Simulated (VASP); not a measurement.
# TaN (C2/m) in VASP: a series of runs, part 2 of 3

VASP 6.6.1. The steps go on from the part before.

### 4 Single point, PBEsol (engineering shear strain xz -0.2000, normal strain along z -0.0133)

File INCAR:

```
SYSTEM = TaN
PREC = Accurate
ENCUT = 520
EDIFF = 1E-6
ISMEAR = 0
SIGMA = 0.15
LREAL = .False.
LASPH = .True.
NELM = 80
ALGO = Normal
ISIF = 2
LWAVE = .False.
LCHARG = .True.
GGA = PS
LELF = .True.
LVHAR = .True.
NBANDS = 15
```

File KPOINTS:

```
Automatic mesh
0
Gamma
  18 18 18
  0 0 0
```

File POSCAR:

```
TaN
1.0
   -0.2187443640      2.1874436400      2.1583506396
    1.9686992760      0.0000000000      1.9396062756
    2.1874436400      2.1874436400     -0.2187443640
Ta N
1 1
Direct
    0.5000000000      0.5000000000      0.5000000000
    0.0000000000      0.0000000000      0.0000000000
```

Potentials or basis: VASP PAW PBE potentials, release 64 (Ta_pv, N).

The run is started by

```sh
cat potpaw_PBE.64/Ta_pv/POTCAR potpaw_PBE.64/N/POTCAR > POTCAR
mpirun -np 1 vasp_std > vasp.out
```

OUTCAR:

```text
SYSTEM = TaN
   PREC = Accurate
   ENCUT = 520
   EDIFF = 1E-6
   ISMEAR = 0
   LREAL = .False.
   LASPH = .True.
   NELM = 80
   ISIF = 2
   GGA = PS

 ion  position               nearest neighbor table
   1  0.500  0.500  0.500-   2 2.17   2 2.17   2 2.19   2 2.19   2 2.20   2 2.20
   2  0.000  0.000  0.000-   1 2.17   1 2.17   1 2.19   1 2.19   1 2.20   1 2.20

  LATTYP: Found a base centered monoclinic cell.
 ALAT       =     4.3388139302
 B/A-ratio  =     1.0083141039
 C/A-ratio  =     0.6369634580
 COS(beta)  =    -0.6264195622

  Lattice vectors:

 A1 = (   0.2187443640,  -2.1874436400,  -2.1583506396)
 A2 = (   0.2187443640,   2.1874436400,  -2.1583506396)
 A3 = (   1.9686992760,   0.0000000000,   1.9396062756)

Analysis of symmetry for initial positions (statically):
=====================================================================
 Subroutine PRICEL returns:
 Original cell was already a primitive cell.

 Routine SETGRP: Setting up the symmetry group for a
 base centered monoclinic supercell.

 Subroutine GETGRP returns: Found  4 space group operations
 (whereof  4 operations were pure point group operations)
 out of a pool of  4 trial point group operations.

The static configuration has the point symmetry C_2h.

Analysis of symmetry for dynamics (positions and initial velocities):
=====================================================================
 Subroutine PRICEL returns:
 Original cell was already a primitive cell.

 Routine SETGRP: Setting up the symmetry group for a
 base centered monoclinic supercell.

 Subroutine GETGRP returns: Found  4 space group operations
 (whereof  4 operations were pure point group operations)
 out of a pool of  4 trial point group operations.

The dynamic configuration has the point symmetry C_2h.

 Subroutine INISYM returns: Found  4 space group operations
 (whereof  4 operations are pure point group operations),
 and found     1 'primitive' translations

----------------------------------------------------------------------------------------

                                     Primitive cell

  volume of cell :      20.4457
[... 121 lines left out ...]
 Gauss-broadening in eV      SIGMA  =   0.15
  energy-cutoff  :      520.00
  volume of cell :       20.45
 maximum number of plane-waves:       562
   NGX = 11   NGY = 11   NGZ = 11

 number of electron      16.0000000 magnetization

 Free energy of the ion-electron system (eV)
  ---------------------------------------------------
  ext. energy  EPLUGINS =         0.00000000
  ---------------------------------------------------
  free energy    TOTEN  =       -23.04552395 eV

  energy without entropy =      -23.03661705  energy(sigma->0) =      -23.04107050

 E-fermi :   9.4278     XC(G=0): -13.8056

 val. band max:        9.4274886570   @ k =   0.1111   0.2222  -0.0000
 cond. band min:       9.4279130705   @ k =   0.0556  -0.1667   0.1667
 fundamental gap:      0.0004244135
 Fermi energy:         9.4277574988

 k-point     1 :       0.0000    0.0000    0.0000
  band No.  band energies     occupation
      1     -25.9860      2.00000
      2     -25.9649      2.00000
      3     -25.4779      2.00000
      4      -9.2487      2.00000
      5       5.6254      2.00000
      6       5.8271      2.00000
      7       6.0898      2.00000
      8       6.6061      2.00000
      9       6.9166      2.00000
     10       9.4836      0.59866
     11       9.8868      0.00002
     12      10.4935      0.00000
     13      12.6105      0.00000
     14      19.6728      0.00000
[... 401 lines left out ...]
      2     -25.9676      2.00000
      3     -25.5745      2.00000
      4      -7.4604      2.00000
      5       0.8953      2.00000
      6       2.7525      2.00000
      7       4.5640      2.00000
      8       8.1598      2.00000
      9       9.5567      0.22414
     10      11.5966      0.00000
     11      13.9905      0.00000
     12      15.1856      0.00000
     13      15.3279      0.00000
     14      21.4812      0.00000
     15      22.2598      0.00000

 [... further k-points ...]

------------------------ aborting loop because EDIFF is reached ----------------------------------------

  FORCE on cell =-STRESS in cart. coord.  units (eV):
  Direction    XX          YY          ZZ          XY          YZ          ZX
  --------------------------------------------------------------------------------------
  -------------------------------------------------------------------------------------
  Total        1.7197476     -0.2456534      2.8675452      0.0000000     -0.0000000      1.0926433
  in kB      134.7638786    -19.2500379    224.7082718      0.0000000     -0.0000000     85.6223610
  external PRESSURE =     113.4073708 kB  Pullay stress =       0.0000000 kB

 VOLUME and BASIS-vectors are now :
 -----------------------------------------------------------------------------
  energy-cutoff  :      520.00
  volume of cell :       20.45
      direct lattice vectors                 reciprocal lattice vectors
    -0.218744364  2.187443640  2.158350640    -0.207514598  0.228577318  0.210627200
     1.968699276  0.000000000  1.939606276     0.254320642 -0.228577318  0.257433244
     2.187443640  2.187443640 -0.218744364     0.207514598  0.228577318 -0.210627200

 POSITION                                       TOTAL-FORCE (eV/Angst)
 -----------------------------------------------------------------------------------
      1.96870      2.18744      1.93961         0.000000      0.000000     -0.000000
      0.00000      0.00000      0.00000         0.000000      0.000000      0.000000
 -----------------------------------------------------------------------------------
    total drift:                                0.000000     -0.000000      0.000000

  FREE ENERGIE OF THE ION-ELECTRON SYSTEM (eV)
  ---------------------------------------------------
  free  energy   TOTEN  =       -23.0455239515 eV

  energy  without entropy=      -23.0366170544  energy(sigma->0) =      -23.04107050
```

Wall time 3.4 min (1 thread of AMD EPYC 9R45 (Zen 5), shared host); peak memory 0.52 GiB.

What came out:

```
Free energy            : -23.0455 eV
Pressure               : 11.3 GPa
Band gap on the k mesh : zero (bands 8 and 9 overlap by 4.08 eV)
```

Stress tensor (GPa, compression positive):
```
13.48  0.00  8.56
 0.00 -1.93  0.00
 8.56  0.00 22.47
```

Caveat: the cell differs from its parent crystal (engineering shear strain xz -0.2000, normal strain along z -0.0133); the stress differs along the axes, from -2 to 22 GPa; the PAW data sets were made with another functional, which shifts forces and pressure a little; spin-orbit coupling is left out, which moves the levels of the heavy elements.

### 5 Single point, PBEsol (engineering shear strain xz -0.1000, normal strain along z -0.0133)

File INCAR:

```
SYSTEM = TaN
  PREC = Accurate
  ENCUT = 520
  EDIFF = 1E-6
  ISMEAR = 0
  SIGMA = 0.15
  LREAL = .False.
  LASPH = .True.
  NELM = 100
  ALGO = Normal
  ISIF = 2
  LWAVE = .False.
  LCHARG = .False.
  GGA = PS
  NBANDS = 15
```

KPOINTS is that of step 4.

File POSCAR:

```
TaN
1.0
   -0.1093721820      2.1874436400      2.1583506396
    2.0780714580      0.0000000000      2.0489784576
    2.1874436400      2.1874436400     -0.1093721820
Ta N
1 1
Direct
    0.5000000000      0.5000000000      0.5000000000
    0.0000000000      0.0000000000      0.0000000000
```

Potentials or basis: VASP PAW PBE potentials, release 64 (Ta_pv, N).

The run is started by

```sh
cat potpaw_PBE.64/Ta_pv/POTCAR potpaw_PBE.64/N/POTCAR > POTCAR
mpirun -np 1 vasp_std > vasp.out
```

OUTCAR:

```text
SYSTEM = TaN
   PREC = Accurate
   ENCUT = 520
   EDIFF = 1E-6
   ISMEAR = 0
   LREAL = .False.
   LASPH = .True.
   NELM = 100
   ISIF = 2
   GGA = PS

 ion  position               nearest neighbor table
   1  0.500  0.500  0.500-   2 2.16   2 2.16   2 2.19   2 2.19   2 2.19   2 2.19
   2  0.000  0.000  0.000-   1 2.16   1 2.16   1 2.19   1 2.19   1 2.19   1 2.19

  LATTYP: Found a base centered monoclinic cell.
 ALAT       =     4.3222400478
 B/A-ratio  =     1.0121805433
 C/A-ratio  =     0.6751909791
 COS(beta)  =    -0.6651676202

  Lattice vectors:

 A1 = (   0.1093721820,  -2.1874436400,  -2.1583506396)
 A2 = (   0.1093721820,   2.1874436400,  -2.1583506396)
 A3 = (   2.0780714580,   0.0000000000,   2.0489784576)

Analysis of symmetry for initial positions (statically):
=====================================================================
 Subroutine PRICEL returns:
 Original cell was already a primitive cell.

 Routine SETGRP: Setting up the symmetry group for a
 base centered monoclinic supercell.

 Subroutine GETGRP returns: Found  4 space group operations
 (whereof  4 operations were pure point group operations)
 out of a pool of  4 trial point group operations.

The static configuration has the point symmetry C_2h.
[... 178 lines left out ...]
      9       7.1713      2.00000
     10       8.4326      2.00000
     11       9.7566      0.36883
     12       9.9467      0.00712
     13      11.8475      0.00000
     14      19.2415      0.00000
[... 401 lines left out ...]
      2     -26.0003      2.00000
      3     -25.8598      2.00000
      4      -7.4885      2.00000
      5       0.9394      2.00000
      6       2.6978      2.00000
      7       3.6566      2.00000
      8       8.8760      2.00000
      9       9.4674      1.93238
     10      10.9662      0.00000
     11      13.8946      0.00000
     12      14.9988      0.00000
     13      15.1779      0.00000
     14      21.7879      0.00000
     15      22.2153      0.00000

 [... further k-points ...]

------------------------ aborting loop because EDIFF is reached ----------------------------------------

  FORCE on cell =-STRESS in cart. coord.  units (eV):
  Direction    XX          YY          ZZ          XY          YZ          ZX
  --------------------------------------------------------------------------------------
  -------------------------------------------------------------------------------------
  Total        0.7906479      0.2087719      1.9618960      0.0000000      0.0000000      0.8406470
  in kB       61.4850751     16.2352361    152.5676936      0.0000000      0.0000000     65.3732809
  external PRESSURE =      76.7626683 kB  Pullay stress =       0.0000000 kB

 VOLUME and BASIS-vectors are now :
 -----------------------------------------------------------------------------
  energy-cutoff  :      520.00
  volume of cell :       20.60
      direct lattice vectors                 reciprocal lattice vectors
    -0.109372182  2.187443640  2.158350640    -0.217545594  0.228577318  0.220634477
     2.078071458  0.000000000  2.048978458     0.240770276 -0.228577318  0.243859158
     2.187443640  2.187443640 -0.109372182     0.217545594  0.228577318 -0.220634477

 POSITION                                       TOTAL-FORCE (eV/Angst)
 -----------------------------------------------------------------------------------
      2.07807      2.18744      2.04898         0.000000      0.000000     -0.000000
      0.00000      0.00000      0.00000        -0.000000      0.000000      0.000000
 -----------------------------------------------------------------------------------
    total drift:                                0.000000     -0.000000      0.000000

  FREE ENERGIE OF THE ION-ELECTRON SYSTEM (eV)
  ---------------------------------------------------
  free  energy   TOTEN  =       -23.1563468832 eV

  energy  without entropy=      -23.1473046581  energy(sigma->0) =      -23.15182577
```

OSZICAR:

```text
N       E                     dE             d eps       ncg     rms          rms(c)
DAV:   1     0.883278416294E+02    0.88328E+02   -0.88059E+03 46572   0.114E+03
DAV:   2    -0.232191918138E+02   -0.11155E+03   -0.10511E+03 57504   0.304E+02
DAV:   3    -0.259360182374E+02   -0.27168E+01   -0.27002E+01 51939   0.443E+01
DAV:   4    -0.259462859389E+02   -0.10268E-01   -0.10265E-01 60715   0.291E+00
DAV:   5    -0.259463501154E+02   -0.64177E-04   -0.64175E-04 52436   0.203E-01    0.259E+01
DAV:   6    -0.232546953942E+02    0.26917E+01   -0.48407E+00 58122   0.253E+01    0.110E+01
DAV:   7    -0.231937581316E+02    0.60937E-01   -0.52650E-01 55838   0.576E+00    0.737E+00
DAV:   8    -0.231626715211E+02    0.31087E-01   -0.14620E-01 56188   0.309E+00    0.153E+00
DAV:   9    -0.231565239102E+02    0.61476E-02   -0.17448E-02 51960   0.105E+00    0.289E-01
DAV:  10    -0.231564023857E+02    0.12152E-03   -0.11142E-03 56477   0.394E-01    0.601E-02
DAV:  11    -0.231563477455E+02    0.54640E-04   -0.11202E-04 53349   0.122E-01    0.192E-02
DAV:  12    -0.231563468832E+02    0.86230E-06   -0.80741E-06 54109   0.268E-02
   1 F= -.23156347E+02 E0= -.23151826E+02  d E =-.904223E-02
```

stdout:

```text
POSCAR found type information on POSCAR TaN
 POSCAR found :  2 types and       2 ions
 scaLAPACK will be used
 -----------------------------------------------------------------------------
|                                                                             |
|                                                                             |
|     You enforced a specific xc type in the INCAR file but a different       |
|     I HOPE YOU KNOW WHAT YOU ARE DOING!                                     |
|                                                                             |
 -----------------------------------------------------------------------------

 LDA part: xc-table for (Slater+PW92), standard interpolation
 POSCAR, INCAR and KPOINTS ok, starting setup
 FFT: planning ... GRIDC
 FFT: planning ... GRID_SOFT
 FFT: planning ... GRID
 WAVECAR not read
 entering main loop
```

Wall time 3.1 min (1 thread of AMD EPYC 9R45 (Zen 5), shared host); peak memory 0.52 GiB.

What came out:

```yaml
Free_energy: -23.1563 eV
Pressure: 7.7 GPa
Band_gap_on_the_k_mesh: zero (bands 8 and 9 overlap by 4.10 eV)
```

Levels at points of the mesh, in eV from the Fermi level:
| k point | band 6 | band 7 | band 8 | band 9 | band 10 | band 11 |
| --- | --- | --- | --- | --- | --- | --- |
| (0.00, 0.00, 0.00) | -3.84 | -3.40 | -2.91 | -2.49 | -1.23 | 0.10 |
| (0.50, 0.00, 0.00) | -7.79 | -6.91 | 0.56 | 2.42 | 2.53 | 4.23 |
| (0.00, 0.50, 0.00) | -8.35 | -7.64 | 1.59 | 1.78 | 3.82 | 3.88 |
| (0.50, 0.50, 0.00) | -5.67 | -4.63 | -4.62 | 1.96 | 3.69 | 3.71 |
| (0.50, 0.00, 0.50) | -5.66 | -4.95 | -4.08 | 2.37 | 3.74 | 3.92 |
| (0.00, 0.50, 0.50) | -5.64 | -4.58 | -4.53 | 2.02 | 3.61 | 3.71 |

Caveat: the cell differs from its parent crystal (engineering shear strain xz -0.1000, normal strain along z -0.0133); the stress differs along the axes, from 2 to 15 GPa; the PAW data sets were made with another functional, which shifts forces and pressure a little; spin-orbit coupling is left out, which moves the levels of the heavy elements.

(Part 2 of 3 ends here.)
